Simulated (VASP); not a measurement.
Crystal: ScTlBr4.

```
Sc Tl Br
1.0
     5.13924    0.00000    0.00000
     0.00000    5.13924    0.00000
     0.00000    0.00000    7.39590
Sc Tl Br
1 1 4
Direct
  0.00000 0.00000 0.00000
  0.50000 0.50000 0.50000
  0.50000 0.00000 0.73275
  0.00000 0.50000 0.26725
  0.50000 0.00000 0.26725
  0.00000 0.50000 0.73275
```

```yaml
Program: VASP 6.6.1
Task: relaxation of cell and atoms
Functional: PBEsol
Potentials_or_basis: VASP PAW PBE potentials, release 64 (Sc_sv, Tl_d, Br)
Cutoff: 600 eV
k_mesh: 4 × 4 × 4
Occupations: fermi-dirac, width 0.03 eV
Spin: no spin polarisation
```

At the start: pressure -3.4 GPa; volume 32.56 Å³/atom.

Question: How do energy, volume and symmetry change on relaxing?

Answer: Over 17 steps the energy falls by 327.3 meV/atom and the volume is 29.44 Å³/atom (-9.6 %); space group P4/mmm (No. 123, to 0.1 Å) before and after.

Step by step:
```
step  energy change (eV)  largest force (eV/Å)  pressure (GPa)  volume (Å³)
   1              0.0000                1.6851           -3.36       195.34
   2             -0.8071                1.5551           -0.99       176.66
   3             -1.0656                0.9211            4.98       154.91
   4             -1.1067                1.1840            2.87       160.75
   5             -1.5646                0.3444            1.71       165.22
   6             -1.6588                0.2797            1.43       168.37
   7             -1.9212                0.1450           -0.80       178.42
   8             -1.9266                0.2095           -1.12       180.33
   9             -1.9564                0.1402            0.17       175.15
  10             -1.9570                0.1486            0.01       175.73
  11             -1.9620                0.0346            0.17       175.45
  12             -1.9620                0.0233            0.19       175.43
  13             -1.9631                0.0186           -0.04       176.58
  14             -1.9631                0.0180           -0.06       176.73
  15             -1.9636                0.0166           -0.04       176.76
  16             -1.9638                0.0152           -0.02       176.79
  17             -1.9638                0.0024            0.03       176.63
```

Final structure:
```
Sc Tl Br
1.0
     4.77736    0.00000    0.00000
     0.00000    4.77736    0.00000
     0.00000    0.00000    7.73910
Sc Tl Br
1 1 4
Cartesian
  4.7774 0.0000 0.0000
  2.3887 2.3887 3.8695
  2.3887 0.0000 6.1357
  0.0000 2.3887 1.6034
  2.3887 0.0000 1.6034
  4.7774 2.3887 6.1357
```

Caveat: the PAW data sets were made with another functional, which shifts forces and pressure a little.

The PBEsol cell relaxation behind this (6 atoms in its input) took 32 min (wall time) on one MPI rank of AMD EPYC (Zen 3). Command: `mpirun -np 1 vasp_std > vasp.out`. The host was shared with other jobs, which can slow a run.
